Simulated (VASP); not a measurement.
AlGaN2: single point with r2SCAN

The system is AlGaN2.

```xyz
4
Lattice="3.1880 0.0000 0.0000 0.0000 3.1880 0.0000 0.0000 0.0000 4.2911" Properties=species:S:1:pos:R:3 pbc="T T T"
Al    1.5940    1.5940    2.1456
Ga    0.0000    0.0000    0.0000
N     1.5940    0.0000    3.1680
N     0.0000    1.5940    1.1231
```

This cell differs from its parent crystal: strain +0.015 along x and y, -0.030 along z.

```yaml
Program: VASP 6.6.1
Task: single point
Functional: r2SCAN
Potentials_or_basis: VASP PAW PBE potentials, release 64 (Al, Ga_d, N_h)
Cutoff: 1460 eV
k_mesh: 8 × 8 × 6
Occupations: gaussian, width 0.05 eV
Spin: no spin polarisation
```

```yaml
Pressure: -0.2 GPa
Largest_force: 0.077 eV/Å
Band_gap_on_the_k_mesh: 3.41 eV
```

Forces on the atoms (eV/Å):
```
Al   0.000  0.000  0.000
Ga   0.000  0.000  0.000
N    0.000  0.000 -0.077
N    0.000  0.000  0.077
```

Stress tensor (GPa, compression positive):
```
-2.08  0.00  0.00
 0.00 -2.08  0.00
 0.00  0.00  3.53
```

Levels at points of the mesh, in eV from the valence-band top:
```csv
k point,band 10,band 11,band 12,band 13,band 14,band 15,band 16,band 17
"(0.00, 0.00, 0.00)",-2.57,-0.05,0.00,0.00,3.41,4.01,7.92,12.18
"(0.50, 0.00, 0.00)",-2.74,-2.63,-1.17,-0.81,7.72,7.78,8.47,8.95
"(0.50, 0.50, 0.00)",-2.17,-2.13,-2.13,-2.09,4.00,4.00,7.35,9.78
"(0.00, 0.00, 0.50)",-1.72,-1.72,-1.09,-1.09,5.95,6.19,8.60,9.80
"(0.50, 0.00, 0.50)",-1.14,-0.72,-0.66,-0.34,5.83,7.28,10.06,10.33
"(0.50, 0.50, 0.50)",-3.98,-3.30,-3.20,-3.20,7.14,7.14,9.71,11.58
```

It took 8.2 min on 1 thread of AMD EPYC 9R14 (Zen 4), with other jobs on the host, peak memory 0.46 GiB.

Caveat: the cell differs from its parent crystal (strain +0.015 along x and y, -0.030 along z); the stress differs along the axes, from -2 to 4 GPa; the PAW data sets were made with another functional, which shifts forces and pressure a little.
